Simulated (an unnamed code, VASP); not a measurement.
# One calculation of SiGe2, two programs

POSCAR

```
SiGe2
1.0
    0.0000000000      3.8671750000      0.0000000000
    3.8671750000      0.0000000000      0.0000000000
    1.9335870000      1.9335870000     -6.5097130000
Ge Si
4 2
Direct
    0.4100000000      0.4100000000      0.1800000000
    0.1600000000      0.6600000000      0.6800000000
    0.3400000000      0.8400000000      0.3200000000
    0.5900000000      0.5900000000      0.8200000000
    0.0000000000      0.0000000000      0.0000000000
    0.7500000000      0.2500000000      0.5000000000
```

File INCAR.step1:

```
PREC = Accurate ; ENCUT = 550
ISMEAR = -1 ; SIGMA = 0.1
LREAL = F ; LASPH = T
NELM = 120 ; NBANDS = 41
GGA = PE ; ALGO = Normal
EDIFF = 1E-5 ; LWAVE = T
LCHARG = F ; GGA_COMPAT = F
```

Contents of INCAR.step2:

```
PREC = Accurate ; ENCUT = 550
EDIFF = 1E-6 ; ISMEAR = -1
SIGMA = 0.1 ; LREAL = F
LASPH = T ; NELM = 120
ALGO = Normal ; ISIF = 2
LWAVE = F ; LCHARG = F
METAGGA = R2SCAN ; LMIXTAU = T
NBANDS = 41 ; ISTART = 1
GGA_COMPAT = F
```

File KPOINTS:

```
Automatic mesh
0
Gamma
  5 5 5
```

Input for the unnamed code:

```yaml
crystal:
  lattice:
    - [0.0, 3.867175, 0.0]
    - [3.867175, 0.0, 0.0]
    - [1.933587, 1.933587, -6.509713]
  atoms:
    - { symbol: Ge, position: [0.41, 0.41, 0.18] }
    - { symbol: Ge, position: [0.16, 0.66, 0.68] }
    - { symbol: Ge, position: [0.34, 0.84, 0.32] }
    - { symbol: Ge, position: [0.59, 0.59, 0.82] }
    - { symbol: Si, position: [0.0, 0.0, 0.0] }
    - { symbol: Si, position: [0.75, 0.25, 0.5] }
  symmetry: { tolerance: 0.0003 }
kpoints:
  mp_grid: { grid: [5, 5, 5], shift: [0, 0, 0] }
magnetization:
  spin_polarized: false
scf:
  occupations: { method: fermi_dirac }
hamiltonian:
  pseudopotentials: { kind: paw }
  xc: r2scan
basis:
  ecutwfc: 500
output:
  forces: true
  stress: true
  eigenvalues: true
```

Alike in both runs: task single point; functional r2SCAN; k mesh 5 × 5 × 5; no spin polarisation.

|  | VASP | unnamed code |
| --- | --- | --- |
| version | VASP 6.6.1 | unnamed code |
| potentials or method | VASP PAW PBE potentials, release 64 (Ge_d, Si) | PAW plane waves |
| plane-wave cutoff (eV) | 550 | 500 |
| occupations | fermi-dirac, width 0.1 eV | fermi-dirac |
| valence electrons in the cell | 64 | 64 |

```csv
,VASP,unnamed code,unnamed code less VASP
gap on the k mesh at the Fermi level (eV),none,none,-
pressure (GPa),29.7,29.5,-0.13
"traceless stress, the component that is largest in VASP (GPa)",-1.92,-1.94,-0.023
rms of the force components (eV/Å),1.155,1.149,-0.0060
```

VASP's potentials were made for PBE, not for r2SCAN. Atom by atom the forces differ by 0.006 eV/Å (rms over components). A gap of «none» marks a metal or a gap that the smearing closes. Both programs put the cell under a high pressure, so it lies far from rest at this level.

Time and hardware:

|  | unnamed code | VASP |
| --- | --- | --- |
| wall time | 8 s | not given |
| run on | 1 thread | 1 core |
| processor | Intel Xeon Platinum 8488C (Sapphire Rapids) | AMD EPYC 7R43 (Zen 3) |
| launch command | `dft run input.yaml --threads 1 --pin off --max-ram 2560MiB --backend cpu --events-out ev --progress --plain --runs-dir out` | `mpirun -np 1 vasp_std > vasp.out` |

Each run was timed once on a shared host, so it is rough. A run may also have computed things that aren't shown. The unnamed code was a development build. These times show the scale of the cost.
